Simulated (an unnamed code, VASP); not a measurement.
Pt: VASP beside the unnamed code

```
Pt
1.0
     2.77121    0.00000    0.00000
    -1.38560    2.39994    0.00000
     0.00000    0.00000   25.05070
Pt
5
Direct
  0.83333 0.16667 0.31965
  0.16667 0.83333 0.41051
  0.50000 0.50000 0.50000
  0.83333 0.16667 0.58949
  0.16667 0.83333 0.68035
```

Alike in both runs: functional PBEsol; k mesh 17 × 17 × 1; occupations fermi-dirac, width 0.08 eV; no spin polarisation.

The unnamed code relaxed the structure, and its values are those at the end. VASP's run is a single point on that final structure, the one shown.

```csv
,VASP,unnamed code
version,VASP 6.6.1,unnamed code
potentials or method,"VASP PAW PBE potentials, release 64 (Pt)","PAW with the unnamed code's default frozen-core files, scalar-relativistic"
plane-wave cutoff (eV),520,420
valence electrons in the cell,50,90
```

|  | VASP | unnamed code | unnamed code less VASP |
| --- | --- | --- | --- |
| rms of the force components (eV/Å) | 0.007 | 0.002 | -0.0047 |

VASP's potentials were made for PBE, not for PBEsol. VASP's potentials hold 50 valence electrons a cell and the unnamed code's 90, so a difference there can come from the potentials and not from the codes. The unnamed code's warnings: stress scf threshold loose.

Neither program's run includes spin-orbit coupling.

Time and hardware:

- unnamed code: 53 s of wall time on 2 threads of an Arm Neoverse V2, started by `dft run input.yaml --threads 2 --pin off --max-ram 4096MiB --backend cpu --events-out ev --progress --plain --runs-dir out`.

Each run was timed once on a host shared with other jobs, which can slow it. The unnamed code's time covers its whole relaxation, of 3 steps. The unnamed code was a development build.
